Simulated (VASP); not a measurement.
# BN (F-43m) in VASP: a series of runs

BN is run at these levels: r2SCAN; tasks: relaxation of cell and atoms, single point.

All numbers are computed with VASP 6.6.1; they aren't measurements. Logs are shortened: lines on timing, memory, paths and dates and some standing lists are left out, and cuts for length are marked.

### 1 The cell of the first run

The structure is cubic, space group F-43m (No. 216). The conventional cell has a = 3.615 Å, b = 3.615 Å, c = 3.615 Å, α = 90.00°, β = 90.00°, γ = 90.00°. B (site symmetry -43m) has 4 N at 1.57 Å within 2.1 Å. N (site symmetry -43m) has 4 B at 1.57 Å within 2.1 Å.

### 2 Relaxation of cell and atoms, r2SCAN

File POSCAR:

```
BN
1.0
    0.0000000000      1.8075000000      1.8075000000
    1.8075000000      0.0000000000      1.8075000000
    1.8075000000      1.8075000000      0.0000000000
B N
1 1
Direct
    0.0000000000      0.0000000000      0.0000000000
    0.7500000000      0.7500000000      0.7500000000
```

File INCAR.step1:

```
SYSTEM = BN
PREC = Accurate ; ENCUT = 660
ISMEAR = 0 ; SIGMA = 0.02
LREAL = .False. ; LASPH = .True.
NELM = 120 ; GGA = PE
ALGO = Normal ; EDIFF = 1E-5
LWAVE = .True. ; LCHARG = .False.
GGA_COMPAT = .False. ; IBRION = 2
ISIF = 3 ; EDIFFG = -0.005
NELMIN = 4 ; NSW = 100
```

File INCAR.step2:

```
SYSTEM = BN
PREC = Accurate ; ENCUT = 660
EDIFF = 1E-7 ; ISMEAR = 0
SIGMA = 0.02 ; LREAL = .False.
LASPH = .True. ; NELM = 120
ALGO = Normal ; ISIF = 3
LWAVE = .False. ; LCHARG = .False.
METAGGA = R2SCAN ; LMIXTAU = .True.
IBRION = 2 ; NSW = 100
EDIFFG = -0.002 ; ISTART = 1
GGA_COMPAT = .False. ; NELMIN = 4
```

File KPOINTS:

```
Automatic mesh
0
Gamma
  12 12 12
  0 0 0
```

Potentials or basis: VASP PAW PBE potentials, release 64 (B, N).

Run with:

```console
cat potpaw_PBE.64/B/POTCAR potpaw_PBE.64/N/POTCAR > POTCAR
cp INCAR.step1 INCAR
mpirun -np 1 vasp_std > vasp.out
cp INCAR.step2 INCAR
mpirun -np 1 vasp_std > vasp.out
```

OUTCAR:

```text
SYSTEM = BN
   PREC = Accurate
   ENCUT = 660
   EDIFF = 1E-7
   ISMEAR = 0
   LREAL = .False.
   LASPH = .True.
   NELM = 120
   ISIF = 3
   METAGGA = R2SCAN
   IBRION = 2
   NSW = 100
   EDIFFG = -0.002
   ISTART = 1
   NELMIN = 4

 ion  position               nearest neighbor table
   1  0.000  0.000  0.000-   2 1.57   2 1.57   2 1.57   2 1.57
   2  0.750  0.750  0.750-   1 1.57   1 1.57   1 1.57   1 1.57

  LATTYP: Found a face centered cubic cell.
 ALAT       =     3.6150000000

  Lattice vectors:

 A1 = (   0.0000000000,   1.8075000000,   1.8075000000)
 A2 = (   1.8075000000,   0.0000000000,   1.8075000000)
 A3 = (   1.8075000000,   1.8075000000,   0.0000000000)

Analysis of symmetry for initial positions (statically):
=====================================================================
 Subroutine PRICEL returns:
 Original cell was already a primitive cell.

 Routine SETGRP: Setting up the symmetry group for a
 face centered cubic supercell.

 Subroutine GETGRP returns: Found 24 space group operations
 (whereof 24 operations were pure point group operations)
 out of a pool of 48 trial point group operations.

The static configuration has the point symmetry T_d .

Analysis of symmetry for dynamics (positions and initial velocities):
=====================================================================
 Subroutine PRICEL returns:
 Original cell was already a primitive cell.

 Routine SETGRP: Setting up the symmetry group for a
 face centered cubic supercell.

 Subroutine GETGRP returns: Found 24 space group operations
 (whereof 24 operations were pure point group operations)
 out of a pool of 48 trial point group operations.

The dynamic configuration has the point symmetry T_d .

 Subroutine INISYM returns: Found 24 space group operations
 (whereof 24 operations are pure point group operations),
 and found     1 'primitive' translations

----------------------------------------------------------------------------------------

                                     Primitive cell

  volume of cell :      11.8104

  direct lattice vectors                    reciprocal lattice vectors
     0.000000000  1.807500000  1.807500000    -0.276625173  0.276625173  0.276625173
     1.807500000  0.000000000  1.807500000     0.276625173 -0.276625173  0.276625173
     1.807500000  1.807500000  0.000000000     0.276625173  0.276625173 -0.276625173

  length of vectors
     2.556191014  2.556191014  2.556191014     0.479128854  0.479128854  0.479128854

  position of ions in fractional coordinates (direct lattice)
     0.000000000  0.000000000  0.000000000
     0.750000000  0.750000000  0.750000000

  ion indices of the primitive-cell ions
   primitive index   ion index
                 1           1
                 2           2

----------------------------------------------------------------------------------------

 KPOINTS: Automatic mesh

Automatic generation of k-mesh.
 Grid dimensions read from file:
 generate k-points for:   12   12   12

 Generating k-lattice:

  Cartesian coordinates                     Fractional coordinates (reciprocal lattice)
    -0.023052098  0.023052098  0.023052098     0.083333333  0.000000000  0.000000000
     0.023052098 -0.023052098  0.023052098     0.000000000  0.083333333  0.000000000
     0.023052098  0.023052098 -0.023052098     0.000000000  0.000000000  0.083333333

  Length of vectors
     0.039927405  0.039927405  0.039927405

  Shift w.r.t. Gamma in fractional coordinates (k-lattice)
     0.000000000  0.000000000  0.000000000

 Subroutine IBZKPT returns following result:
 ===========================================

 Found     72 irreducible k-points:

 Following reciprocal coordinates:
            Coordinates               Weight
  0.000000  0.000000  0.000000      1.000000
  0.083333  0.000000  0.000000      8.000000
  0.166667  0.000000  0.000000      8.000000
  0.250000  0.000000  0.000000      8.000000
  0.333333  0.000000  0.000000      8.000000
  0.416667  0.000000  0.000000      8.000000
[... 16 lines left out ...]
  0.500000  0.166667  0.000000     24.000000
 -0.416667  0.166667  0.000000     24.000000
 [... further k-points ...]
   k-points           NKPTS =     72   k-points in BZ     NKDIM =     72   number of bands    NBANDS=      8
   number of dos      NEDOS =    301   number of ions     NIONS =      2
   total plane-waves  NPLWV =  13824
   dimension x,y,z NGX =    24 NGY =   24 NGZ =   24
   dimension x,y,z NGXF=    48 NGYF=   48 NGZF=   48
   ions per type =               1   1
   NGX,Y,Z   is equivalent  to a cutoff of  15.61, 15.61, 15.61 a.u.
   NGXF,Y,Z  is equivalent  to a cutoff of  31.22, 31.22, 31.22 a.u.
 SYSTEM =  BN
   PREC   = accura    normal or accurate (medium, high low for compatibility)
   ISTART =      1    job   : 0-new  1-cont  2-samecut
   ICHARG =      0    charge: 1-file 2-atom 10-const
   ISPIN  =      1    spin polarized calculation?
   LNONCOLLINEAR =      F non collinear calculations
   LSORBIT =      F    spin-orbit coupling
   LASPH  =      T    aspherical Exc in radial PAW
   ENCUT  =  660.0 eV  48.51 Ry    6.96 a.u.   5.35  5.35  5.35*2*pi/ulx,y,z
   NELM   =    120;   NELMIN=  4; NELMDL=  0     # of ELM steps
   EDIFF  = 0.1E-06   stopping-criterion for ELM
   LREAL  =      F    real-space projection
   EDIFFG = -.2E-02   stopping-criterion for IOM
   NSW    =    100    number of steps for IOM
   IBRION =      2    ionic relax: 0-MD 1-quasi-New 2-CG
   NFREE  =      1    steps in history (QN), initial steepest desc. (CG)
   ISIF   =      3    stress and relaxation
   ISYM   =      2    0-nonsym 1-usesym 2-fastsym
   POTIM  = 0.5000    time-step for ionic-motion
   TEBEG  =    0.0;   TEEND  =   0.0 temperature during run
   PSTRESS=    0.0 pullay stress
   NELECT =       8.0000    total number of electrons
   NUPDOWN=      -1.0000    fix difference up-down
   EMIN   =  10.00;   EMAX   =-10.00  energy-range for DOS
   EFERMI =   0.00;   METHOD = LEGACY
   ISMEAR =     0;   SIGMA  =   0.02  broadening in eV -4-tet -1-fermi 0-gaus
   EFERMI_NEDOS =   21; number of points for ismear=-14 and -15
   IALGO  =     38    algorithm
   IMIX   =      4    mixing-type and parameters
     AMIX     =   0.40;   BMIX     =  1.00
     AMIX_MAG =   1.60;   BMIX_MAG =  1.00
  volume/ion in A,a.u.               =       5.91        39.85
  Fermi-wavevector in a.u.,A,eV,Ry     =   1.437749  2.716952 28.124920  2.067123
  Thomas-Fermi vector in A             =   2.556793
   LORBIT       =      0    0 simple, 1 ext, 2 COOP (PROOUT), +10 PAW based schemes
   METAGGA = R2SCAN    functional components
   LHFCALC =     F    Hartree Fock is set to
   AEXX    =    0.0000 exact exchange contribution
   IVDW    =     0    specifies the selected vdW correction
   LEPSILON=     F    determine dielectric tensor
   LRPA    =     F    only Hartree local field effects (RPA)
 conjugate gradient relaxation of ions
 non-spin polarized calculation
 Gauss-broadening in eV      SIGMA  =   0.02
  energy-cutoff  :      660.00
  volume of cell :       11.81
 maximum number of plane-waves:       468
 NGX is ok and might be reduce to    24

--------------------------------------- Ionic step        1  -------------------------------------------

 number of electron       8.0000000 magnetization

 Free energy of the ion-electron system (eV)
  ---------------------------------------------------
  ext. energy  EPLUGINS =         0.00000000
  ---------------------------------------------------
  free energy    TOTEN  =       -19.17494476 eV

  energy without entropy =      -19.17494476  energy(sigma->0) =      -19.17494476

------------------------ aborting loop because EDIFF is reached ----------------------------------------

  FORCE on cell =-STRESS in cart. coord.  units (eV):
  Direction    XX          YY          ZZ          XY          YZ          ZX
  --------------------------------------------------------------------------------------
  -------------------------------------------------------------------------------------
  Total       -0.0398173     -0.0398173     -0.0398173      0.0000000      0.0000000     -0.0000000
  in kB       -5.4015353     -5.4015353     -5.4015353      0.0000000      0.0000000     -0.0000000
  external PRESSURE =      -5.4015353 kB  Pullay stress =       0.0000000 kB
[... 57 lines left out ...]
  energy  without entropy=      -19.1749416577  energy(sigma->0) =      -19.17494166

--------------------------------------- Ionic step        3  -------------------------------------------

 number of electron       8.0000000 magnetization

 Free energy of the ion-electron system (eV)
  ---------------------------------------------------
  ext. energy  EPLUGINS =         0.00000000
  ---------------------------------------------------
  free energy    TOTEN  =       -19.17497316 eV

  energy without entropy =      -19.17497316  energy(sigma->0) =      -19.17497316

 E-fermi :   7.4452     XC(G=0): -13.6535

 val. band max:        7.2590278478   @ k =   0.0000   0.0000   0.0000
 cond. band min:      12.2372819734   @ k =   0.5000   0.5000   0.0000
 fundamental gap:      4.9782541256
 Fermi energy:         7.4452062163

 k-point     1 :       0.0000    0.0000    0.0000
  band No.  band energies     occupation
      1     -14.0483      2.00000
      2       7.2590      2.00000
      3       7.2590      2.00000
      4       7.2590      2.00000
      5      16.7922      0.00000
      6      16.7922      0.00000
      7      16.7922      0.00000
      8      18.3469      0.00000
[... 243 lines left out ...]
 k-point    24 :      -0.4167    0.1667    0.0000
  band No.  band energies     occupation
      1      -9.3692      2.00000
      2      -3.1220      2.00000
      3       2.9555      2.00000
      4       4.5905      2.00000
      5      17.2702      0.00000
      6      20.2916      0.00000
      7      20.3768      0.00000
      8      24.0946      0.00000

 [... further k-points ...]

------------------------ aborting loop because EDIFF is reached ----------------------------------------

  FORCE on cell =-STRESS in cart. coord.  units (eV):
  Direction    XX          YY          ZZ          XY          YZ          ZX
  --------------------------------------------------------------------------------------
  -------------------------------------------------------------------------------------
  Total        0.0008830      0.0008830      0.0008830     -0.0000000      0.0000000      0.0000000
  in kB        0.1199617      0.1199617      0.1199617     -0.0000000      0.0000000      0.0000000
  external PRESSURE =       0.1199617 kB  Pullay stress =       0.0000000 kB
[... 17 lines left out ...]
  FREE ENERGIE OF THE ION-ELECTRON SYSTEM (eV)
  ---------------------------------------------------
  free  energy   TOTEN  =       -19.1749731570 eV

  energy  without entropy=      -19.1749731570  energy(sigma->0) =      -19.17497316

 reached required accuracy - stopping structural energy minimisation
```

Wall time 77 s (1 thread of Intel Xeon 8481C, shared host); peak memory 0.14 GiB.

What came out:

```yaml
Free_energy: -19.1750 eV
Relaxed_volume: 5.90 Å³/atom
Relaxed_cell: a = 2.555 Å, b = 2.555 Å, c = 2.555 Å, α = 60.00°, β = 60.00°, γ = 60.00°
Space_group_after_relaxing_to_0.1_Å: F-43m (No. 216)
Energy_gained_by_relaxing: 0.0 meV/atom
Ionic_steps: 3
Pressure_after_relaxing: 0.0 GPa
Band_gap_on_the_k_mesh: 4.98 eV (least direct gap 9.53 eV)
```

Final structure:
```cif
data_structure
_symmetry_space_group_name_H-M 'P 1'
_symmetry_Int_Tables_number 1
_cell_length_a 2.5550
_cell_length_b 2.5550
_cell_length_c 2.5550
_cell_angle_alpha 60.000
_cell_angle_beta 60.000
_cell_angle_gamma 60.000
_cell_volume 11.79
loop_
_atom_site_label
_atom_site_type_symbol
_atom_site_fract_x
_atom_site_fract_y
_atom_site_fract_z
_atom_site_occupancy
B1 B 0.00000 0.00000 0.00000 1
N1 N 0.75000 0.75000 0.75000 1
```

Caveat: the PAW data sets were made with another functional, which shifts forces and pressure a little.

### 3 Single point, r2SCAN

This run uses another cell than the first one, of 5.88 Å³/atom.

File POSCAR:

```
BN
1.0
    0.0000000000      1.8048651647      1.8048651647
    1.8048651647      0.0000000000      1.8048651647
    1.8048651647      1.8048651647      0.0000000000
B N
1 1
Direct
    0.0000000000      0.0000000000      0.0000000000
    0.7500000000      0.7500000000      0.7500000000
```

File INCAR.step1:

```
SYSTEM = BN
  PREC = Accurate
  ENCUT = 660
  ISMEAR = 0
  SIGMA = 0.02
  LREAL = .FALSE.
  LASPH = .TRUE.
  NELM = 120
  NBANDS = 11
  GGA = PE
  ALGO = Normal
  EDIFF = 1E-5
  LWAVE = .TRUE.
  LCHARG = .FALSE.
  GGA_COMPAT = .FALSE.
```

File INCAR.step2:

```
SYSTEM = BN
  PREC = Accurate
  ENCUT = 660
  EDIFF = 1E-6
  ISMEAR = 0
  SIGMA = 0.02
  LREAL = .FALSE.
  LASPH = .TRUE.
  NELM = 120
  ALGO = Normal
  ISIF = 2
  LWAVE = .FALSE.
  LCHARG = .TRUE.
  METAGGA = R2SCAN
  LMIXTAU = .TRUE.
  LELF = .TRUE.
  LVHAR = .TRUE.
  NBANDS = 11
  ISTART = 1
  GGA_COMPAT = .FALSE.
```

File KPOINTS:

```
regular mesh
0
G
  12 12 12
  0 0 0
```

Potentials or basis: VASP PAW PBE potentials, release 64 (B, N).

Run with:

```console
cat potpaw_PBE.64/B/POTCAR potpaw_PBE.64/N/POTCAR > POTCAR
cp INCAR.step1 INCAR
mpirun -np 1 vasp_std > vasp.out
cp INCAR.step2 INCAR
mpirun -np 1 vasp_std > vasp.out
```

Run time: 38 s. Hardware: 1 thread of Intel Xeon 8481C, shared host; peak memory 0.14 GiB.

Results (log left out):

```
Free energy            : -19.1748 eV
Pressure               : 1.2 GPa
Band gap on the k mesh : 4.98 eV (least direct gap 9.55 eV)
```

Levels at points of the mesh, in eV from the valence-band top:
```tsv
k point	band 1	band 2	band 3	band 4	band 5	band 6	band 7	band 8	band 9
(0.00, 0.00, 0.00)	-21.34	0.00	0.00	0.00	9.55	9.55	9.55	11.14	26.22
(0.50, 0.00, 0.00)	-17.03	-11.12	-2.02	-2.02	10.85	11.49	11.49	16.45	24.94
(0.50, 0.50, 0.00)	-15.60	-9.35	-5.12	-5.12	4.98	9.84	19.33	19.33	22.27
```

Caveat: the PAW data sets were made with another functional, which shifts forces and pressure a little.
